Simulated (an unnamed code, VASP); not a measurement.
## ZnSn2N2 in VASP and in the unnamed code

Contents of INCAR:

```
SYSTEM = ZnSn2N2
PREC = Accurate
ENCUT = 520
EDIFF = 1E-6
ISMEAR = 0
SIGMA = 0.1
LREAL = .False.
LASPH = .True.
NELM = 80
ALGO = Normal
ISIF = 2
LWAVE = .False.
LCHARG = .False.
GGA = PE
NBANDS = 33
```

KPOINTS

```
Automatic mesh
0
Gamma
  6 6 6
  0 0 0
```

File POSCAR:

```
ZnSn2N2
1.0
    2.7380574300      1.5808181900      4.0980445600
   -2.7380574300      1.5808181900      4.0980445600
    0.0000000000     -3.1616363900      4.0980445600
Zn Sn N
1 2 2
Direct
    0.0000000000      0.0000000000      0.0000000000
    0.7853149100      0.7853149100      0.7853149100
    0.2146850900      0.2146850900      0.2146850900
    0.5499794400      0.5499794400      0.5499794400
    0.4500205600      0.4500205600      0.4500205600
```

Input for the unnamed code:

```yaml
crystal:
  lattice:
    - [2.73805743, 1.58081819, 4.09804456]
    - [-2.73805743, 1.58081819, 4.09804456]
    - [0.0, -3.16163639, 4.09804456]
  atoms:
    - { symbol: Zn, position: [0.0, 0.0, 0.0] }
    - { symbol: Sn, position: [0.78531491, 0.78531491, 0.78531491] }
    - { symbol: Sn, position: [0.21468509, 0.21468509, 0.21468509] }
    - { symbol: "N", position: [0.54997944, 0.54997944, 0.54997944] }
    - { symbol: "N", position: [0.45002056, 0.45002056, 0.45002056] }
basis:
  ecutwfc: 420
kpoints:
  mp_grid: { grid: [6, 6, 6] }
hamiltonian:
  xc: pbe
scf:
  occupations: { method: gaussian, width: 0.1 }
  lower_state_search: "off"
output:
  forces: true
  stress: true
  eigenvalues: true
```

Alike in both runs: task single point; functional PBE; k mesh 6 × 6 × 6; occupations gaussian, width 0.1 eV; no spin polarisation.

|  | VASP | unnamed code |
| --- | --- | --- |
| version | VASP 6.6.1 | unnamed code |
| potentials or method | VASP PAW PBE potentials, release 64 (Zn, Sn_d, N) | scalar-relativistic, plane waves, PAW |
| plane-wave cutoff (eV) | 520 | 420 |
| valence electrons in the cell | 50 | 50 |

VASP gave:

| Item | Value |
| --- | --- |
| gap on the k mesh at the Fermi level (eV) | none |
| pressure (GPa) | -4.1 |
| traceless stress, the component that is largest in VASP (GPa) | -1.54 |
| rms of the force components (eV/Å) | 2.697 |

Question: Estimate the unnamed code's values.

Answer: gap on the k mesh at the Fermi level (eV): none; pressure (GPa): -4.2; traceless stress, the component that is largest in VASP (GPa): -1.91; rms of the force components (eV/Å): 2.806.

Atom by atom the forces differ by 0.110 eV/Å (rms over components). A gap of «none» marks a metal or a gap that the smearing closes. With one functional, cell and mesh, what is left measures potentials, basis and numerics.

Noted on VASP's run: the standard files for N, O and F lose accuracy on very short bonds.

Cost of the runs:

- unnamed code: 3.4 s of wall time on 1 thread of an Intel Xeon 6975P-C (Granite Rapids), started by `dft run input.yaml --threads 1 --pin off --max-ram 2560MiB --backend cpu --events-out ev --progress --plain --runs-dir out`.

Each run was timed once on a shared host, so it is rough. A time includes anything else that the run computed. The unnamed code was a development build.
